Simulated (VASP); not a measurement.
# Bi: relaxation of cell and atoms with PBE

Crystal: Bi.

```
Bi
1.0
     2.25740   -1.30331    3.98808
     0.00000    2.60662    3.98808
    -2.25740   -1.30331    3.98808
Bi
2
Direct
  0.23200 0.23200 0.23200
  0.76800 0.76800 0.76800
```

| Item | Value |
| --- | --- |
| Program | VASP 6.6.1 |
| Task | relaxation of cell and atoms |
| Functional | PBE |
| Potentials or basis | VASP PAW PBE potentials, release 64 (Bi_d) |
| Cutoff | 600 eV |
| k mesh | 11 × 11 × 11 |
| Occupations | fermi-dirac, width 0.05 eV |
| Spin | no spin polarisation |
| Dipole correction | no |
| Further INCAR settings | ALGO = Normal; EDIFF = 1e-06; IBRION = 2; EDIFFG = -0.005; NSW = 60; ISIF = 3 |

```yaml
Relaxed_volume: 36.83 Å³/atom
Relaxed_cell: a = 4.838 Å, b = 4.838 Å, c = 4.838 Å, α = 56.53°, β = 56.53°, γ = 56.53°
Space_group_after_relaxing_to_0.1_Å: R-3m (No. 166)
Energy_gained_by_relaxing: 17.1 meV/atom
Ionic_steps: 12
Pressure_after_relaxing: 0.0 GPa
Largest_force_after_relaxing: 0.003 eV/Å
Band_gap_on_the_k_mesh: zero (bands 15 and 16 overlap by 0.08 eV)
```

Forces on the atoms (eV/Å):
```
Bi   0.000  0.000 -0.003
Bi   0.000  0.000  0.003
```

Step by step:
| step | energy change (eV) | largest force (eV/Å) | pressure (GPa) | volume (Å³) |
| --- | --- | --- | --- | --- |
| 1 | 0.0000 | 0.4182 | 2.64 | 70.40 |
| 2 | -0.0206 | 0.1444 | -1.49 | 76.48 |
| 3 | -0.0336 | 0.0554 | -0.05 | 74.04 |
| 4 | -0.0339 | 0.0359 | -0.11 | 73.94 |
| 5 | -0.0341 | 0.0166 | 0.01 | 73.65 |
| 6 | -0.0342 | 0.0041 | -0.02 | 73.76 |
| 7 | -0.0342 | 0.0058 | -0.02 | 73.77 |
| 8 | -0.0342 | 0.0032 | -0.01 | 73.71 |
| 9 | -0.0342 | 0.0051 | 0.06 | 73.55 |
| 10 | -0.0342 | 0.0073 | 0.04 | 73.61 |
| 11 | -0.0342 | 0.0004 | 0.02 | 73.64 |
| 12 | -0.0342 | 0.0032 | 0.00 | 73.66 |

Final structure:
```
Bi
1.0
     2.29109   -1.32276    4.05073
     0.00000    2.64552    4.05073
    -2.29109   -1.32276    4.05073
Bi
2
Direct
  0.23381 0.23381 0.23381
  0.76619 0.76619 0.76619
```

Levels at points of the mesh, in eV from the Fermi level:
```tsv
k point	band 11	band 12	band 13	band 14	band 15	band 16	band 17	band 18	band 19
(0.00, 0.00, 0.00)	-12.82	-7.65	-1.49	-1.10	-1.10	2.41	2.85	2.85	5.60
```

It took 23 min on 1 thread of Intel Xeon 6975P-C, with other jobs on the host, peak memory 0.39 GiB.

Caveat: spin-orbit coupling is left out, which moves the levels of the heavy elements.
